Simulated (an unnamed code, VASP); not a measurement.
## Mo in VASP and in the unnamed code

```
Mo
1.0
     2.65345    0.00000    0.00000
    -1.32672    2.29795    0.00000
     0.00000    0.00000    2.63184
Mo
1
Cartesian
  0.0000 0.0000 1.3159
```

Change from the starting cell: strain -0.030 along x and y, +0.030 along z, atoms carried along.

Alike in both runs: task single point; functional r2SCAN; k mesh 18 × 18 × 18; occupations gaussian, width 0.15 eV; no spin polarisation.

|  | VASP | unnamed code |
| --- | --- | --- |
| version | VASP 6.6.1 | unnamed code |
| potentials or method | VASP PAW PBE potentials, release 64 (Mo_sv) | scalar-relativistic, plane waves, PAW |
| plane-wave cutoff (eV) | 520 | 500 |
| valence electrons in the cell | 14 | 14 |

The unnamed code gave:

| Quantity | Value |
| --- | --- |
| gap on the k mesh at the Fermi level (eV) | none |
| pressure (GPa) | 9.6 |
| traceless stress, the component that is largest in VASP (GPa) | -19.74 |

Q: Estimate VASP's values.

A: gap on the k mesh at the Fermi level (eV): none; pressure (GPa): 10.7; traceless stress, the component that is largest in VASP (GPa): -19.90.

VASP's potentials were made for PBE, not for r2SCAN. A gap of «none» marks a metal or a gap that the smearing closes.

Cost of the runs:

|  | VASP | unnamed code |
| --- | --- | --- |
| wall time | not given | 13 s |
| run on | 1 core | 1 thread |
| processor | Intel Xeon 6975P-C (Granite Rapids) | AMD EPYC 7R43 (Zen 3) |
| launch command | `mpirun -np 1 vasp_std > vasp.out` | `dft run input.yaml --threads 1 --pin off --max-ram 2560MiB --backend cpu --events-out ev --progress --plain --runs-dir out` |

Each time is that of a single run on a shared host, so it is rough. A run may also have computed things that aren't shown. The unnamed code was a development build. These times show the scale of the cost.
